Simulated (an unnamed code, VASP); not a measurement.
# WBr4Cl2: VASP beside the unnamed code

File INCAR:

```
SYSTEM = WBr4Cl2
  PREC = Accurate
  ENCUT = 600
  EDIFF = 1E-6
  ISMEAR = 0
  SIGMA = 0.15
  LREAL = .FALSE.
  LASPH = .TRUE.
  NELM = 100
  ALGO = Normal
  ISIF = 3
  LWAVE = .FALSE.
  LCHARG = .FALSE.
  GGA = PE
  IBRION = 2
  NSW = 36
  EDIFFG = -0.08
```

KPOINTS

```
regular mesh
0
G
  2 2 3
  0 0 0
```

File POSCAR:

```
WBr4Cl2
1.0
    4.1609581100     -5.8936559300      0.0000000000
    4.1609581100      5.8936559300      0.0000000000
    0.0000000000      0.0000000000      4.1381291700
W Br Cl
1 4 2
Direct
    0.0000000000      0.0000000000      0.0000000000
    0.7590458400      0.7590458400      0.5000000000
    0.2409541600      0.2409541600      0.5000000000
    0.7564236600      0.2435763400      0.0000000000
    0.2435763400      0.7564236600      0.0000000000
    0.5000000000      0.0000000000      0.5000000000
    0.0000000000      0.5000000000      0.5000000000
```

Input for the unnamed code:

```yaml
crystal:
  lattice:
    - [4.16095811, -5.89365593, 0.0]
    - [4.16095811, 5.89365593, 0.0]
    - [0.0, 0.0, 4.13812917]
  atoms:
    - { symbol: W, position: [0.0, 0.0, 0.0] }
    - { symbol: Br, position: [0.75904584, 0.75904584, 0.5] }
    - { symbol: Br, position: [0.24095416, 0.24095416, 0.5] }
    - { symbol: Br, position: [0.75642366, 0.24357634, 0.0] }
    - { symbol: Br, position: [0.24357634, 0.75642366, 0.0] }
    - { symbol: Cl, position: [0.5, 0.0, 0.5] }
    - { symbol: Cl, position: [0.0, 0.5, 0.5] }
basis:
  ecutwfc: 420
kpoints:
  mp_grid: { grid: [2, 2, 3] }
hamiltonian:
  xc: pbe
scf:
  occupations: { method: gaussian, width: 0.15 }
  lower_state_search: "off"
output:
  forces: true
  stress: true
  eigenvalues: true
relax:
  adjacent_minimum: "off"
  f_tol: 0.08
  max_steps: 16
  cell: { stress_tol: 0.8 }
```

Change from the starting cell: species swapped into the Li2MnBr4 type (Cmmm, No. 65).

Alike in both runs: task relaxation of cell and atoms; functional PBE; k mesh 2 × 2 × 3; occupations gaussian, width 0.15 eV; no spin polarisation.

|  | VASP | unnamed code |
| --- | --- | --- |
| version | VASP 6.6.1 | unnamed code |
| potentials or method | VASP PAW PBE potentials, release 64 (W_sv, Br, Cl) | scalar-relativistic, plane waves, PAW |
| plane-wave cutoff (eV) | 600 | 420 |
| valence electrons in the cell | 56 | 56 |

|  | VASP | unnamed code | unnamed code less VASP |
| --- | --- | --- | --- |
| gap on the k mesh at the Fermi level, each at its own relaxed structure (eV) | none | none | - |
| relaxed volume (Å³/atom) | 35.65 | 33.23 | -2.415 |
| relaxed length of the cell vector where the two differ most in proportion (Å) | 8.688 | 8.429 | -0.2588 |

A gap of «none» marks a metal or a gap that the smearing closes. One of these differences is far larger than is usual between the two programs; its cause wasn't traced.

The k mesh is coarse, so the values compare programs but aren't converged. Spin-orbit coupling is off throughout. Noted on VASP's run: the volume moved by over 15 %.

Run times:

- unnamed code: 43 s of wall time on 1 thread of an Arm Neoverse V1, started by `dft run input.yaml --threads 1 --pin off --max-ram 2560MiB --backend cpu --events-out ev --progress --plain --runs-dir out`.

Each time is that of a single run on a host shared with other jobs, which can slow it. The unnamed code's time covers its whole relaxation, of 10 steps. The unnamed code was a development build. These times show the scale of the cost.
